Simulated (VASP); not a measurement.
A run of VASP 6.6.1:

The input INCAR:

```
  PREC = Accurate
  ENCUT = 400
  EDIFF = 1E-6
  ISMEAR = 0
  SIGMA = 0.02
  LREAL = False
  LASPH = True
  NELM = 120
  ALGO = Normal
  ISIF = 2
  LWAVE = False
  LCHARG = False
  LDIPOL = True
  IDIPOL = 3
  DIPOL = 0.5 0.5 0.500
  GGA = PE
  IVDW = 12
  NBANDS = 18
  GGA_COMPAT = False
  NELMDL = -8
```

Contents of KPOINTS:

```
regular mesh
0
Gamma
  9 9 1
```

The input POSCAR:

```
HfS2
1.0
    3.6060000000      0.0000000000      0.0000000000
   -1.8030000000      3.1228876060      0.0000000000
    0.0000000000      0.0000000000     32.0000000000
Hf S
1 2
Direct
    0.0000000000      0.0000000000      0.5000000000
    0.3333333333      0.6666666667      0.5456562500
    0.3333333333      0.6666666667      0.4543437500
```

Potentials or basis: VASP PAW PBE potentials, release 64 (Hf_pv, S).

Run with:

```console
$ cat potpaw_PBE.64/Hf_pv/POTCAR potpaw_PBE.64/S/POTCAR > POTCAR
$ mpirun -np 1 vasp_std > vasp.out
```

Hardware: 1 thread of Intel Xeon 8481C, on a shared host.

Task: Estimate the wall time of this run.

Result: Run time: 81 s on 1 thread of Intel Xeon 8481C, on a shared host, peak memory 0.33 GiB. Counts: scf iterations 25, k points 12.
